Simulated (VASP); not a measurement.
# CsICl2 (P1) in VASP: single point with PBE

Aim: the single point of CsICl2 with PBE.

Program: VASP 6.6.1. These are calculated values, not measurements. Logs are shortened: lines on timing, memory, paths and dates and some standing lists are left out, and cuts for length are marked.

**1. The cell of the first run**

The typed cell holds 8 atoms: a = 7.344 Å, b = 7.375 Å, c = 7.415 Å, α = 113.48°, β = 112.27°, γ = 101.73°.

**2. Single point, PBE, collinear spin**

INCAR

```
SYSTEM = CsICl2
PREC = Accurate
ENCUT = 400
EDIFF = 1E-6
ISMEAR = 0
SIGMA = 0.0546
LREAL = .FALSE.
LASPH = .TRUE.
NELM = 200
ALGO = Normal
ISIF = 2
LWAVE = .FALSE.
LCHARG = .TRUE.
ISPIN = 2
MAGMOM = 0.11 0.07 0.28 0.16 0.15 0.24 0 0
LORBIT = 11
GGA = PE
LELF = .TRUE.
LVHAR = .TRUE.
NELECT = 61.0
NBANDS = 44
GGA_COMPAT = .FALSE.
```

KPOINTS

```
Automatic mesh
0
G
  3 3 3
  0 0 0
```

POSCAR

```
CsICl2
1.0
   -3.9790840000      4.0793280000      4.6321400000
    4.0369380000     -4.0496000000      4.6576250000
    4.0737980000      4.1443140000     -4.6052050000
I Cl Cs
2 4 2
Direct
    0.2944210000      0.2917020000      0.9237970000
    0.7094430000      0.6678930000      0.0368220000
    0.2318870000      0.2297290000      0.4119400000
    0.1815780000      0.8092650000      0.0152680000
    0.8057910000      0.7925080000      0.6051360000
    0.7831500000      0.2009750000      0.0105620000
    0.7633280000      0.3211550000      0.5793770000
    0.2566020000      0.7496320000      0.5015100000
```

Potentials or basis: VASP PAW PBE potentials, release 64 (I, Cl, Cs_sv).

The run is started by

```console
$ cat potpaw_PBE.64/I/POTCAR potpaw_PBE.64/Cl/POTCAR potpaw_PBE.64/Cs_sv/POTCAR > POTCAR
$ mpirun -np 1 vasp_std > vasp.out
```

OUTCAR:

```text
SYSTEM = CsICl2
   PREC = Accurate
   ENCUT = 400
   EDIFF = 1E-6
   ISMEAR = 0
   LREAL = .FALSE.
   LASPH = .TRUE.
   NELM = 200
   ISIF = 2
   ISPIN = 2
   LORBIT = 11
   GGA = PE
   NELECT = 61.0

 ion  position               nearest neighbor table
   1  0.294  0.292  0.924-   2 3.23
   2  0.709  0.668  0.037-   1 3.23
   3  0.232  0.230  0.412-
   4  0.182  0.809  0.015-
   5  0.806  0.793  0.605-
   6  0.783  0.201  0.011-
   7  0.763  0.321  0.579-
   8  0.257  0.750  0.502-

  LATTYP: Found a triclinic cell.
 ALAT       =     7.3437556734
 B/A-ratio  =     2.5592944827
 C/A-ratio  =     1.0042450734
 COS(alpha) =     0.0016587481
 COS(beta)  =     0.2032543307
 COS(gamma) =     0.9309743159

  Lattice vectors:

 A1 = (   3.9790840000,  -4.0793280000,  -4.6321400000)
 A2 = (  12.0319660000,  -4.0143420000, -13.8694850000)
 A3 = (   4.0369380000,  -4.0496000000,   4.6576250000)

Analysis of symmetry for initial positions (statically):
=====================================================================
 Subroutine PRICEL returns:
 Original cell was already a primitive cell.

 Routine SETGRP: Setting up the symmetry group for a
 triclinic supercell.

 Subroutine GETGRP returns: Found  1 space group operations
 (whereof  1 operations were pure point group operations)
 out of a pool of  2 trial point group operations.

The static configuration has the point symmetry C_1 .

Analysis of symmetry for dynamics (positions and initial velocities):
=====================================================================
 Subroutine PRICEL returns:
 Original cell was already a primitive cell.

 Routine SETGRP: Setting up the symmetry group for a
 triclinic supercell.

 Subroutine GETGRP returns: Found  1 space group operations
 (whereof  1 operations were pure point group operations)
 out of a pool of  2 trial point group operations.

The dynamic configuration has the point symmetry C_1 .

Analysis of structural, dynamic, and magnetic symmetry:
=====================================================================
 Subroutine PRICEL returns:
 Original cell was already a primitive cell.

 Routine SETGRP: Setting up the symmetry group for a
 triclinic supercell.

 Subroutine GETGRP returns: Found  1 space group operations
 (whereof  1 operations were pure point group operations)
 out of a pool of  2 trial point group operations.

The overall configuration has the point symmetry C_1 .

 Subroutine INISYM returns: Found  1 space group operations
 (whereof  1 operations are pure point group operations),
 and found     1 'primitive' translations

----------------------------------------------------------------------------------------

                                     Primitive cell

  volume of cell :     309.7554

  direct lattice vectors                    reciprocal lattice vectors
    -3.979084000  4.079328000  4.632140000    -0.002109478  0.121273575  0.107270401
     4.036938000 -4.049600000  4.657625000     0.122623137 -0.001762375  0.106887327
     4.073798000  4.144314000 -4.605205000     0.121897112  0.120200447 -0.001143792

  length of vectors
     7.343755673  7.374930455  7.414788046     0.161921799  0.162678949  0.171196850

  position of ions in fractional coordinates (direct lattice)
     0.294421000  0.291702000  0.923797000
     0.709443000  0.667893000  0.036822000
     0.231887000  0.229729000  0.411940000
     0.181578000  0.809265000  0.015268000
     0.805791000  0.792508000  0.605136000
     0.783150000  0.200975000  0.010562000
     0.763328000  0.321155000  0.579377000
     0.256602000  0.749632000  0.501510000

  ion indices of the primitive-cell ions
   primitive index   ion index
                 1           1
                 2           2
                 3           3
                 4           4
                 5           5
                 6           6
                 7           7
                 8           8

----------------------------------------------------------------------------------------

 KPOINTS: Automatic mesh

Automatic generation of k-mesh.
 Grid dimensions read from file:
 generate k-points for:    3    3    3

 Generating k-lattice:

  Cartesian coordinates                     Fractional coordinates (reciprocal lattice)
    -0.000703159  0.040424525  0.035756800     0.333333333  0.000000000  0.000000000
     0.040874379 -0.000587458  0.035629109     0.000000000  0.333333333 -0.000000000
     0.040632371  0.040066816 -0.000381264    -0.000000000  0.000000000  0.333333333

  Length of vectors
     0.053973933  0.054226316  0.057065617

  Shift w.r.t. Gamma in fractional coordinates (k-lattice)
     0.000000000  0.000000000  0.000000000

 Subroutine IBZKPT returns following result:
 ===========================================

 Found     14 irreducible k-points:

 Following reciprocal coordinates:
            Coordinates               Weight
  0.000000  0.000000  0.000000      1.000000
  0.333333  0.000000  0.000000      2.000000
 -0.000000  0.333333  0.000000      2.000000
  0.333333  0.333333 -0.000000      2.000000
 -0.333333  0.333333  0.000000      2.000000
 -0.000000  0.000000  0.333333      2.000000
  0.333333  0.000000  0.333333      2.000000
 -0.333333 -0.000000  0.333333      2.000000
 -0.000000  0.333333  0.333333      2.000000
  0.333333  0.333333  0.333333      2.000000
 -0.333333  0.333333  0.333333      2.000000
  0.000000 -0.333333  0.333333      2.000000
  0.333333 -0.333333  0.333333      2.000000
 -0.333333 -0.333333  0.333333      2.000000
   k-points           NKPTS =     14   k-points in BZ     NKDIM =     14   number of bands    NBANDS=     44
   number of dos      NEDOS =    301   number of ions     NIONS =      8
   total plane-waves  NPLWV = 110592
   dimension x,y,z NGX =    48 NGY =   48 NGZ =   48
   dimension x,y,z NGXF=    96 NGYF=   96 NGZF=   96
   ions per type =               2   4   2
   NGX,Y,Z   is equivalent  to a cutoff of  10.87, 10.82, 10.76 a.u.
   NGXF,Y,Z  is equivalent  to a cutoff of  21.73, 21.64, 21.52 a.u.
 SYSTEM =  CsICl2
   PREC   = accura    normal or accurate (medium, high low for compatibility)
   ISTART =      0    job   : 0-new  1-cont  2-samecut
   ICHARG =      2    charge: 1-file 2-atom 10-const
   ISPIN  =      2    spin polarized calculation?
   LNONCOLLINEAR =      F non collinear calculations
   LSORBIT =      F    spin-orbit coupling
   LASPH  =      T    aspherical Exc in radial PAW
   ENCUT  =  400.0 eV  29.40 Ry    5.42 a.u.  11.98 12.03 12.09*2*pi/ulx,y,z
   NELM   =    200;   NELMIN=  2; NELMDL= -5     # of ELM steps
   EDIFF  = 0.1E-05   stopping-criterion for ELM
   LREAL  =      F    real-space projection
   EDIFFG = 0.1E-04   stopping-criterion for IOM
   NSW    =      0    number of steps for IOM
   IBRION =     -1    ionic relax: 0-MD 1-quasi-New 2-CG
   NFREE  =      0    steps in history (QN), initial steepest desc. (CG)
   ISIF   =      2    stress and relaxation
   ISYM   =      2    0-nonsym 1-usesym 2-fastsym
   POTIM  = 0.5000    time-step for ionic-motion
   TEBEG  =    0.0;   TEEND  =   0.0 temperature during run
   PSTRESS=    0.0 pullay stress
   NELECT =      61.0000    total number of electrons
   NUPDOWN=      -1.0000    fix difference up-down
   EMIN   =  10.00;   EMAX   =-10.00  energy-range for DOS
   EFERMI =   0.00;   METHOD = LEGACY
   ISMEAR =     0;   SIGMA  =   0.05  broadening in eV -4-tet -1-fermi 0-gaus
   EFERMI_NEDOS =   21; number of points for ismear=-14 and -15
   IALGO  =     38    algorithm
   IMIX   =      4    mixing-type and parameters
     AMIX     =   0.40;   BMIX     =  1.00
     AMIX_MAG =   1.60;   BMIX_MAG =  1.00
  volume/ion in A,a.u.               =      38.72       261.29
  Fermi-wavevector in a.u.,A,eV,Ry     =   0.952456  1.799882 12.342842  0.907173
  Thomas-Fermi vector in A             =   2.081021
   LORBIT       =     11    0 simple, 1 ext, 2 COOP (PROOUT), +10 PAW based schemes
   GGA     = PE    functional components
   LHFCALC =     F    Hartree Fock is set to
   AEXX    =    0.0000 exact exchange contribution
   IVDW    =     0    specifies the selected vdW correction
   LEPSILON=     F    determine dielectric tensor
   LRPA    =     F    only Hartree local field effects (RPA)
 spin polarized calculation
 Gauss-broadening in eV      SIGMA  =   0.05
  energy-cutoff  :      400.00
  volume of cell :      309.76
 maximum number of plane-waves:      5647
   NGX = 23   NGY = 25   NGZ = 25

 number of electron      61.0000001 magnetization       1.0009718

 Free energy of the ion-electron system (eV)
  ---------------------------------------------------
  ext. energy  EPLUGINS =         0.00000000
  ---------------------------------------------------
  free energy    TOTEN  =       -17.23315097 eV

  energy without entropy =      -17.22632486  energy(sigma->0) =      -17.22973792

 E-fermi :   0.3050     XC(G=0):  -7.8234

 val. band max:        0.2936495718   @ k =  -0.0000   0.0000   0.3333
 cond. band min:       0.3052610624   @ k =  -0.3333   0.3333   0.0000
 fundamental gap:      0.0116114906
 Fermi energy:         0.3050420207

 spin component 1

 k-point     1 :       0.0000    0.0000    0.0000
  band No.  band energies     occupation
      1     -19.9757      1.00000
      2     -19.7979      1.00000
      3     -13.0344      1.00000
      4     -12.7300      1.00000
      5     -12.6562      1.00000
      6     -12.4831      1.00000
[... 34 lines left out ...]
     41       7.4891      0.00000
     42       7.6712      0.00000
[... 543 lines left out ...]
      1     -19.9743      1.00000
      2     -19.7980      1.00000
      3     -13.0026      1.00000
      4     -12.7516      1.00000
      5     -12.6793      1.00000
      6     -12.4678      1.00000
[... 34 lines left out ...]
     41       7.5560      0.00000
     42       7.8696      0.00000
 Fermi energy:         0.3050420207

 spin component 2

 k-point     1 :       0.0000    0.0000    0.0000
  band No.  band energies     occupation
      1     -19.9758      1.00000
      2     -19.7975      1.00000
      3     -12.8462      1.00000
      4     -12.5151      1.00000
      5     -12.4618      1.00000
      6     -12.2878      1.00000
[... 34 lines left out ...]
     41       7.4988      0.00000
     42       7.6835      0.00000
[... 543 lines left out ...]
      1     -19.9744      1.00000
      2     -19.7976      1.00000
      3     -12.8068      1.00000
      4     -12.5451      1.00000
      5     -12.4844      1.00000
      6     -12.2688      1.00000
[... 34 lines left out ...]
     41       7.5791      0.00000
     42       7.8953      0.00000
 [bands above 42 left out]

------------------------ aborting loop because EDIFF is reached ----------------------------------------

  FORCE on cell =-STRESS in cart. coord.  units (eV):
  Direction    XX          YY          ZZ          XY          YZ          ZX
  --------------------------------------------------------------------------------------
  -------------------------------------------------------------------------------------
  Total        8.4148077      7.6661636      0.0126156     -0.1496098     -1.4354424     -0.5852994
  in kB       43.5247039     39.6524213      0.0652530     -0.7738410     -7.4246744     -3.0273994
  external PRESSURE =      27.7474594 kB  Pullay stress =       0.0000000 kB

 VOLUME and BASIS-vectors are now :
 -----------------------------------------------------------------------------
  energy-cutoff  :      400.00
  volume of cell :      309.76
      direct lattice vectors                 reciprocal lattice vectors
    -3.979084000  4.079328000  4.632140000    -0.002109478  0.121273575  0.107270401
     4.036938000 -4.049600000  4.657625000     0.122623137 -0.001762375  0.106887327
     4.073798000  4.144314000 -4.605205000     0.121897112  0.120200447 -0.001143792

 POSITION                                       TOTAL-FORCE (eV/Angst)
 -----------------------------------------------------------------------------------
      3.76942      3.84827     -1.53184         0.331969      0.328413      0.875995
      0.02331      0.34195      6.22746         0.143236     -0.401754     -0.905924
      1.68286      1.72284      0.24706         0.332402      0.127439     -0.050676
      2.60664     -2.47321      4.54004        -0.190086      0.458982     -0.181248
      2.45820      2.58562      4.63697        -0.062630     -0.469202      0.292499
     -2.26187      2.42463      4.51509         0.118779     -0.065568     -0.005924
      0.61940      4.21444      2.36351        -0.566041     -0.090872     -0.027868
      4.04823      0.08947      2.37056        -0.107628      0.112562      0.003148
 -----------------------------------------------------------------------------------
    total drift:                                0.000022     -0.000414     -0.000342

  FREE ENERGIE OF THE ION-ELECTRON SYSTEM (eV)
  ---------------------------------------------------
  free  energy   TOTEN  =       -17.2331509706 eV

  energy  without entropy=      -17.2263248608  energy(sigma->0) =      -17.22973792

 total charge

# of ion       s       p       d       tot
------------------------------------------
    1        1.536   2.644   0.012   4.192
    2        1.537   2.647   0.012   4.196
    3        1.607   3.474   0.000   5.081
    4        1.607   3.474   0.000   5.081
    5        1.604   3.489   0.000   5.093
    6        1.605   3.478   0.000   5.083
    7        1.843   4.722   0.037   6.601
    8        1.841   4.723   0.026   6.589
--------------------------------------------------
tot         13.180  28.650   0.086  41.916

 magnetization (x)

# of ion       s       p       d       tot
------------------------------------------
    1        0.002   0.080   0.000   0.083
    2        0.002   0.055  -0.000   0.056
    3        0.005   0.209   0.000   0.214
    4        0.003   0.119   0.000   0.122
    5        0.003   0.109   0.000   0.112
    6        0.004   0.171   0.000   0.175
    7       -0.000   0.001  -0.000   0.001
    8       -0.000   0.000  -0.000  -0.000
--------------------------------------------------
tot          0.018   0.744  -0.000   0.762
```

Wall time 6.6 min (1 thread of Intel Xeon 8259CL, shared host); peak memory 0.51 GiB.

Results:

| Item | Value |
| --- | --- |
| Free energy | -17.2332 eV |
| Largest force | 1.001 eV/Å |
| Net moment | 1.00 μB per cell |
| Site moments | I +0.08, +0.06; Cl +0.21, +0.12, +0.11, +0.17; Cs +0.00, -0.00 μB |
| Valence electrons inside the program's atomic spheres | I 4.19, 4.20; Cl 5.08, 5.09 (each value once); Cs 6.60, 6.59 |

Forces in eV/Å, atoms in the order of the input:
```
I    0.332  0.328  0.876
I    0.143 -0.402 -0.906
Cl   0.332  0.127 -0.051
Cl  -0.190  0.459 -0.181
Cl  -0.063 -0.469  0.292
Cl   0.119 -0.066 -0.006
Cs  -0.566 -0.091 -0.028
Cs  -0.108  0.113  0.003
```

Caveat: the cell carries a net charge on a neutralising background, which shifts energy and pressure; the cell is charged against a uniform background, so pressure and absolute levels hang on convention; spin-orbit coupling is left out, which moves the levels of the heavy elements; forces of over 1 eV/Å act on the atoms, so gaps and moduli don't describe the material at rest.
